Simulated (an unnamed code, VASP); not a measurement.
CsLaGe in VASP and in the unnamed code

```xyz
6
Lattice="2.7672 1.5976 10.3553 -2.7672 1.5976 10.3553 0.0000 -3.1953 10.3553" Properties=species:S:1:pos:R:3 pbc="T T T"
Cs    0.0000    0.0000   15.5330
Cs    0.0000    0.0000    0.0000
La    0.0000    0.0000   11.7269
La    0.0000    0.0000   19.3391
Ge    0.0000    0.0000   22.4282
Ge    0.0000    0.0000    8.6378
```

Alike in both runs: functional PBE; k mesh 6 × 6 × 6; occupations gaussian, width 0.1 eV; no spin polarisation.

The unnamed code relaxed the structure, and its values are those at the end. VASP's run is a single point on that final structure, the one shown.

```csv
,VASP,unnamed code
version,VASP 6.6.1,unnamed code
potentials or method,"VASP PAW PBE potentials, release 64 (Cs_sv, La, Ge_d)","scalar-relativistic, plane waves, PAW"
plane-wave cutoff (eV),520,420
valence electrons in the cell,68,68
```

|  | VASP | unnamed code | unnamed code less VASP |
| --- | --- | --- | --- |
| gap on the k mesh at the Fermi level (eV) | 0.08 | 0.09 | +0.011 |
| least direct gap on the mesh (eV) | 0.20 | 0.19 | -0.011 |
| pressure (GPa) | 0.1 | 0.0 | -0.06 |
| rms of the force components (eV/Å) | 0.006 | 0.008 | +0.0020 |

The functional is the same, so the differences come from potentials, cutoffs and numerics.

Spin-orbit coupling is off throughout.

Cost of the runs:

- unnamed code: 182 s of wall time on 1 thread of an Arm Neoverse V2, started by `dft run input.yaml --threads 1 --pin off --max-ram 2560MiB --backend cpu --events-out ev --progress --plain --runs-dir out`.

Each run was timed once on a shared host, so it is rough. The unnamed code's time covers its whole relaxation, of 6 steps. The unnamed code was a development build. These times show the scale of the cost.
